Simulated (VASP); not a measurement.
Input of a VASP 6.6.1 run:

Contents of INCAR:

```
SYSTEM = SiGeN
PREC = Accurate ; ENCUT = 520
EDIFF = 1E-6 ; ISMEAR = 0
SIGMA = 0.1 ; LREAL = .FALSE.
LASPH = .TRUE. ; NELM = 200
ALGO = Normal ; ISIF = 2
LWAVE = .FALSE. ; LCHARG = .FALSE.
ISPIN = 2 ; MAGMOM = 0 0 3
LORBIT = 11 ; LDIPOL = .TRUE.
IDIPOL = 3 ; DIPOL = 0.5 0.5 0.299
GGA = PE ; IVDW = 12
NBANDS = 22 ; GGA_COMPAT = .FALSE.
NELMDL = -8
```

File KPOINTS:

```
Automatic mesh
0
G
  9 9 1
  0 0 0
```

Contents of POSCAR:

```
SiGeN
1.0
    3.9206508983      0.0000000000      0.0000000000
   -1.9603254491      3.3953832773      0.0000000000
    0.0000000000      0.0000000000     16.0880098198
Si Ge N
1 1 1
Direct
    0.3333333333      0.6666666667      0.2851819381
    0.6666666667      0.3333333333      0.2486323694
    0.6666666667      0.8333333334      0.3618016201
```

Potentials or basis: VASP PAW PBE potentials, release 64 (Si, Ge_d, N).

Run with:

```console
$ cat potpaw_PBE.64/Si/POTCAR potpaw_PBE.64/Ge_d/POTCAR potpaw_PBE.64/N/POTCAR > POTCAR
$ mpirun -np 1 vasp_std > vasp.out
```

**Question.** Predict the largest force.

**Answer.** 0.954 eV/Å.

**Question.** Predict the net moment.

**Answer.** 0.90 μB per cell.

**Question.** What does it give for the site moments?

**Answer.** Si +0.02; Ge +0.06; N +0.48 μB.

Forces on the atoms (eV/Å):
```
Si  -0.752 -0.434  0.394
Ge   0.343  0.198 -0.454
N    0.410  0.236  0.060
```

Run time: the PBE+D3(BJ) single point behind this (3 atoms in its input) took 8.5 min of wall time on one MPI rank of virtual AMD Turin. The host was shared, so the time is rough.
